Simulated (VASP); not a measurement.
# CaPtS3 (R-3c) in VASP: single point with PBE

Aim: the single point of CaPtS3 with PBE.

Everything below comes from runs of VASP 6.6.1. Logs are shortened: lines on timing, memory, paths and dates and some standing lists are left out, and cuts for length are marked.

## (1) The cell of the first run

The structure is trigonal, space group R-3c (No. 167). Conventional cell: a = 6.624 Å, b = 6.624 Å, c = 16.226 Å, α = 90.00°, β = 90.00°, γ = 120.00°. Within 3.7 Å of Ca (site symmetry 32) lie 9 S at 2.77 to 3.36 Å. Within 3.2 Å of Pt (site symmetry -3) lie 6 S at 2.40 Å. Within 3.2 Å of S (site symmetry 2) lie 2 Pt at 2.40 Å and 1 Ca at 2.77 Å.

## (2) Single point, PBE, collinear spin

File INCAR:

```
PREC     = Accurate       # precision mode
ENCUT    = 520            # plane-wave cutoff, eV
EDIFF    = 1E-6           # SCF threshold, eV
ISMEAR   = 0              # smearing method
SIGMA    = 0.1            # smearing width, eV
LREAL    = False          # projectors in reciprocal space
LASPH    = True           # aspherical terms in the spheres
NELM     = 150            # most SCF steps
ALGO     = Normal         # electronic algorithm
ISIF     = 2              # what is computed and relaxed
LWAVE    = False          # write WAVECAR
LCHARG   = False          # write CHGCAR
ISPIN    = 2              # spin polarisation
MAGMOM   = 0 0 1 1 0 0 0 0 0 0 # initial moments
LORBIT   = 11             # projections on sites
LMAXMIX  = 4              # l up to which the mixer works
GGA      = PE             # functional
NBANDS   = 53             # bands
```

File KPOINTS:

```
Automatic mesh
0
Gamma
  4 4 4
```

File POSCAR:

```
CaPtS3
1.0
    3.3121640100      1.9122787800      5.4087411800
   -3.3121640100      1.9122787800      5.4087411800
    0.0000000000     -3.8245575600      5.4087411800
Ca Pt S
2 2 6
Direct
    0.7500000000      0.7500000000      0.7500000000
    0.2500000000      0.2500000000      0.2500000000
    0.5000000000      0.5000000000      0.5000000000
    0.0000000000      0.0000000000      0.0000000000
    0.8314005200      0.2500000000      0.6685994800
    0.6685994800      0.8314005200      0.2500000000
    0.2500000000      0.6685994800      0.8314005200
    0.1685994800      0.7500000000      0.3314005200
    0.3314005200      0.1685994800      0.7500000000
    0.7500000000      0.3314005200      0.1685994800
```

Potentials or basis: VASP PAW PBE potentials, release 64 (Ca_sv, Pt, S).

Command:

```sh
$ cat potpaw_PBE.64/Ca_sv/POTCAR potpaw_PBE.64/Pt/POTCAR potpaw_PBE.64/S/POTCAR > POTCAR
$ mpirun -np 1 vasp_std > vasp.out
```

OUTCAR:

```text
PREC = Accurate
   ENCUT = 520
   EDIFF = 1E-6
   ISMEAR = 0
   LREAL = False
   LASPH = True
   NELM = 150
   ISIF = 2
   ISPIN = 2
   LORBIT = 11
   GGA = PE

 ion  position               nearest neighbor table
   1  0.750  0.750  0.750-   8 2.77  10 2.77   9 2.77
   2  0.250  0.250  0.250-   5 2.77   7 2.77   6 2.77
   3  0.500  0.500  0.500-   6 2.40   9 2.40   7 2.40  10 2.40   5 2.40   8 2.40
   4  0.000  0.000  0.000-   6 2.40   9 2.40   8 2.40   5 2.40   7 2.40  10 2.40
   5  0.831  0.250  0.669-   4 2.40   3 2.40   2 2.77
   6  0.669  0.831  0.250-   3 2.40   4 2.40   2 2.77
   7  0.250  0.669  0.831-   3 2.40   4 2.40   2 2.77
   8  0.169  0.750  0.331-   4 2.40   3 2.40   1 2.77
   9  0.331  0.169  0.750-   3 2.40   4 2.40   1 2.77
  10  0.750  0.331  0.169-   3 2.40   4 2.40   1 2.77

  LATTYP: Found a face centered cubic cell.
 ALAT       =     9.3682145272

  Lattice vectors:

 A1 = (   3.3121640100,   1.9122787800,   5.4087411800)
 A2 = (  -3.3121640100,   1.9122787800,   5.4087411800)
 A3 = (   0.0000000000,  -3.8245575600,   5.4087411800)

Analysis of symmetry for initial positions (statically):
=====================================================================
 Subroutine PRICEL returns:
 Original cell was already a primitive cell.

 Routine SETGRP: Setting up the symmetry group for a
 face centered cubic supercell.

 Subroutine GETGRP returns: Found 12 space group operations
 (whereof  6 operations were pure point group operations)
 out of a pool of 48 trial point group operations.

The static configuration has the point symmetry S_6 .
 The point group associated with its full space group is D_3d.

Analysis of symmetry for dynamics (positions and initial velocities):
=====================================================================
 Subroutine PRICEL returns:
 Original cell was already a primitive cell.

 Routine SETGRP: Setting up the symmetry group for a
 face centered cubic supercell.

 Subroutine GETGRP returns: Found 12 space group operations
 (whereof  6 operations were pure point group operations)
 out of a pool of 48 trial point group operations.

The dynamic configuration has the point symmetry S_6 .
 The point group associated with its full space group is D_3d.

Analysis of structural, dynamic, and magnetic symmetry:
=====================================================================
 Subroutine PRICEL returns:
 Original cell was already a primitive cell.

 Routine SETGRP: Setting up the symmetry group for a
 face centered cubic supercell.

 Subroutine GETGRP returns: Found 12 space group operations
 (whereof  6 operations were pure point group operations)
 out of a pool of 48 trial point group operations.

The overall configuration has the point symmetry S_6 .
 The point group associated with its full space group is D_3d.

 Subroutine INISYM returns: Found 12 space group operations
 (whereof  6 operations are pure point group operations),
 and found     1 'primitive' translations

----------------------------------------------------------------------------------------

                                     Primitive cell

  volume of cell :     205.5467

  direct lattice vectors                    reciprocal lattice vectors
     3.312164010  1.912278780  5.408741180     0.150958708  0.087156051  0.061628635
    -3.312164010  1.912278780  5.408741180    -0.150958708  0.087156051  0.061628635
     0.000000000 -3.824557560  5.408741180     0.000000000 -0.174312102  0.061628635

  length of vectors
     6.624328020  6.624328020  6.624328017     0.184885904  0.184885904  0.184885904

  position of ions in fractional coordinates (direct lattice)
     0.750000000  0.750000000  0.750000000
     0.250000000  0.250000000  0.250000000
     0.500000000  0.500000000  0.500000000
     0.000000000  0.000000000  0.000000000
     0.831400520  0.250000000  0.668599480
     0.668599480  0.831400520  0.250000000
     0.250000000  0.668599480  0.831400520
     0.168599480  0.750000000  0.331400520
[... 65 lines left out ...]
 SYSTEM =  unknown system
   PREC   = accura    normal or accurate (medium, high low for compatibility)
   ISTART =      0    job   : 0-new  1-cont  2-samecut
   ICHARG =      2    charge: 1-file 2-atom 10-const
   ISPIN  =      2    spin polarized calculation?
   LNONCOLLINEAR =      F non collinear calculations
   LSORBIT =      F    spin-orbit coupling
   LASPH  =      T    aspherical Exc in radial PAW
   ENCUT  =  520.0 eV  38.22 Ry    6.18 a.u.  12.32 12.32 12.32*2*pi/ulx,y,z
   NELM   =    150;   NELMIN=  2; NELMDL= -5     # of ELM steps
   EDIFF  = 0.1E-05   stopping-criterion for ELM
   LREAL  =      F    real-space projection
   EDIFFG = 0.1E-04   stopping-criterion for IOM
   NSW    =      0    number of steps for IOM
   IBRION =     -1    ionic relax: 0-MD 1-quasi-New 2-CG
   NFREE  =      0    steps in history (QN), initial steepest desc. (CG)
   ISIF   =      2    stress and relaxation
   ISYM   =      2    0-nonsym 1-usesym 2-fastsym
   POTIM  = 0.5000    time-step for ionic-motion
   TEBEG  =    0.0;   TEEND  =   0.0 temperature during run
   PSTRESS=    0.0 pullay stress
   NELECT =      76.0000    total number of electrons
   NUPDOWN=      -1.0000    fix difference up-down
   EMIN   =  10.00;   EMAX   =-10.00  energy-range for DOS
   EFERMI =   0.00;   METHOD = LEGACY
   ISMEAR =     0;   SIGMA  =   0.10  broadening in eV -4-tet -1-fermi 0-gaus
   EFERMI_NEDOS =   21; number of points for ismear=-14 and -15
   IALGO  =     38    algorithm
   IMIX   =      4    mixing-type and parameters
     AMIX     =   0.40;   BMIX     =  1.00
     AMIX_MAG =   1.60;   BMIX_MAG =  1.00
  volume/ion in A,a.u.               =      20.55       138.71
  Fermi-wavevector in a.u.,A,eV,Ry     =   1.175013  2.220452 18.784947  1.380655
  Thomas-Fermi vector in A             =   2.311400
   LORBIT       =     11    0 simple, 1 ext, 2 COOP (PROOUT), +10 PAW based schemes
   GGA     = PE    functional components
   LHFCALC =     F    Hartree Fock is set to
   AEXX    =    0.0000 exact exchange contribution
   IVDW    =     0    specifies the selected vdW correction
   LEPSILON=     F    determine dielectric tensor
   LRPA    =     F    only Hartree local field effects (RPA)
 spin polarized calculation
 Gauss-broadening in eV      SIGMA  =   0.10
  energy-cutoff  :      520.00
  volume of cell :      205.55
 maximum number of plane-waves:      5577
 NGX is ok and might be reduce to    50

 number of electron      76.0000004 magnetization      -0.0000432

 number of electron      76.0000004 magnetization       0.0000157

 Free energy of the ion-electron system (eV)
  ---------------------------------------------------
  ext. energy  EPLUGINS =         0.00000000
  ---------------------------------------------------
  free energy    TOTEN  =       -47.68089347 eV

  energy without entropy =      -47.65910137  energy(sigma->0) =      -47.66999742

 E-fermi :   4.7950     XC(G=0): -10.0119

 val. band max:        4.7764416173   @ k =   0.5000   0.5000   0.0000
 cond. band min:       4.7994081072   @ k =   0.2500   0.2500   0.0000
 fundamental gap:      0.0229664900
 Fermi energy:         4.7950059889

 spin component 1

 k-point     1 :       0.0000    0.0000    0.0000
  band No.  band energies     occupation
      1     -35.4078      1.00000
      2     -35.4065      1.00000
      3     -16.4334      1.00000
      4     -16.4228      1.00000
      5     -16.4215      1.00000
      6     -16.4215      1.00000
[... 678 lines left out ...]
     49      10.0717      0.00000
     50      10.0717      0.00000
 Fermi energy:         4.7950059889

 spin component 2

 k-point     1 :       0.0000    0.0000    0.0000
  band No.  band energies     occupation
      1     -35.4078      1.00000
      2     -35.4065      1.00000
      3     -16.4334      1.00000
      4     -16.4228      1.00000
      5     -16.4215      1.00000
      6     -16.4215      1.00000
[... 678 lines left out ...]
     49      10.0717      0.00000
     50      10.0717      0.00000
 [bands above 50 left out]

------------------------ aborting loop because EDIFF is reached ----------------------------------------

  FORCE on cell =-STRESS in cart. coord.  units (eV):
  Direction    XX          YY          ZZ          XY          YZ          ZX
  --------------------------------------------------------------------------------------
  -------------------------------------------------------------------------------------
  Total        3.1886704      3.1886703     -3.2389197      0.0000000     -0.0000000      0.0000000
  in kB       24.8547682     24.8547681    -25.2464473      0.0000000     -0.0000000      0.0000000
  external PRESSURE =       8.1543630 kB  Pullay stress =       0.0000000 kB

 VOLUME and BASIS-vectors are now :
 -----------------------------------------------------------------------------
  energy-cutoff  :      520.00
  volume of cell :      205.55
      direct lattice vectors                 reciprocal lattice vectors
     3.312164010  1.912278780  5.408741180     0.150958708  0.087156051  0.061628635
    -3.312164010  1.912278780  5.408741180    -0.150958708  0.087156051  0.061628635
     0.000000000 -3.824557560  5.408741180     0.000000000 -0.174312102  0.061628635

 POSITION                                       TOTAL-FORCE (eV/Angst)
 -----------------------------------------------------------------------------------
      0.00000      0.00000     12.16967         0.000000      0.000000     -0.000000
      0.00000      0.00000      4.05656        -0.000000      0.000000     -0.000000
      0.00000      0.00000      8.11311         0.000000      0.000000     -0.000000
      0.00000      0.00000      0.00000        -0.000000      0.000000     -0.000000
      1.92569     -0.48916      9.46530         0.276517      0.478942     -0.000000
     -0.53922      1.91228      9.46530        -0.553034      0.000000      0.000000
     -1.38647     -1.42312      9.46530         0.276517     -0.478942     -0.000000
     -1.92569      0.48916      6.76093        -0.276517     -0.478942     -0.000000
      0.53922     -1.91228      6.76093         0.553034      0.000000      0.000000
      1.38647      1.42312      6.76093        -0.276517      0.478942     -0.000000
 -----------------------------------------------------------------------------------
    total drift:                                0.000000      0.000000     -0.000000

  FREE ENERGIE OF THE ION-ELECTRON SYSTEM (eV)
  ---------------------------------------------------
  free  energy   TOTEN  =       -47.6808934669 eV

  energy  without entropy=      -47.6591013733  energy(sigma->0) =      -47.66999742

 total charge

# of ion       s       p       d       tot
------------------------------------------
    1        2.027   5.842   0.211   8.081
    2        2.027   5.842   0.211   8.081
    3        0.640   0.646   8.020   9.305
    4        0.640   0.646   8.020   9.305
    5        1.344   2.339   0.000   3.684
    6        1.344   2.339   0.000   3.684
    7        1.344   2.339   0.000   3.684
    8        1.344   2.339   0.000   3.684
    9        1.344   2.339   0.000   3.684
   10        1.344   2.339   0.000   3.684
--------------------------------------------------
tot         13.400  27.011  16.463  56.874

 magnetization (x)

# of ion       s       p       d       tot
------------------------------------------
    1        0.000   0.000   0.000   0.000
    2        0.000   0.000   0.000   0.000
    3        0.000   0.000  -0.000   0.000
    4        0.000   0.000  -0.000   0.000
    5       -0.000  -0.000   0.000  -0.000
    6       -0.000  -0.000   0.000  -0.000
    7       -0.000  -0.000   0.000  -0.000
    8       -0.000  -0.000   0.000  -0.000
    9       -0.000  -0.000   0.000  -0.000
   10       -0.000  -0.000   0.000  -0.000
--------------------------------------------------
tot          0.000  -0.000  -0.000  -0.000
```

It took 8.3 min on 1 thread of Intel Xeon (Emerald Rapids), shared host; peak memory 0.57 GiB.

What came out:

```yaml
Free_energy: -47.6809 eV
Pressure: 0.8 GPa
Largest_force: 0.553 eV/Å
Band_gap_on_the_k_mesh: 0.02 eV (least direct gap 0.09 eV)
Net_moment: 0.00 μB per cell
Valence_electrons_inside_the_program's_atomic_spheres: Ca 8.08; Pt 9.30; S 3.68
```

Forces in eV/Å, atoms in the order of the input:
```
Ca   0.000  0.000  0.000
Ca   0.000  0.000  0.000
Pt   0.000  0.000  0.000
Pt   0.000  0.000  0.000
S    0.277  0.479  0.000
S   -0.553  0.000  0.000
S    0.277 -0.479  0.000
S   -0.277 -0.479  0.000
S    0.553  0.000  0.000
S   -0.277  0.479  0.000
```

Levels at points of the mesh, in eV from the valence-band top:
Spin up:
| k point | band 36 | band 37 | band 38 | band 39 | band 40 | band 41 |
| --- | --- | --- | --- | --- | --- | --- |
| (0.00, 0.00, 0.00) | -0.60 | -0.60 | -0.15 | 0.09 | 0.09 | 3.14 |
| (0.50, 0.00, 0.00) | -0.56 | -0.48 | -0.48 | 1.51 | 1.51 | 1.82 |
| (0.50, 0.50, 0.50) | -0.65 | -0.65 | -0.65 | 1.44 | 1.44 | 1.44 |
| (0.50, 0.50, 0.00) | -0.61 | -0.13 | 0.00 | 0.09 | 0.40 | 1.30 |
Spin down:
| k point | band 34 | band 35 | band 36 | band 37 | band 38 | band 39 | band 40 | band 41 | band 42 | band 43 |
| --- | --- | --- | --- | --- | --- | --- | --- | --- | --- | --- |
| (0.00, 0.00, 0.00) | -0.68 | -0.68 | -0.60 | -0.60 | -0.15 | 0.09 | 0.09 | 3.14 | 3.59 | 3.59 |
| (0.50, 0.00, 0.00) | -1.03 | -0.56 | -0.56 | -0.48 | -0.48 | 1.51 | 1.51 | 1.82 | 1.82 | 3.86 |
| (0.50, 0.50, 0.50) | -1.17 | -0.65 | -0.65 | -0.65 | -0.65 | 1.44 | 1.44 | 1.44 | 1.44 | 4.69 |
| (0.50, 0.50, 0.00) | -0.85 | -0.77 | -0.61 | -0.13 | 0.00 | 0.09 | 0.40 | 1.30 | 4.03 | 4.17 |

Caveat: the stress differs along the axes, from -3 to 2 GPa; spin-orbit coupling is left out, which moves the levels of the heavy elements.
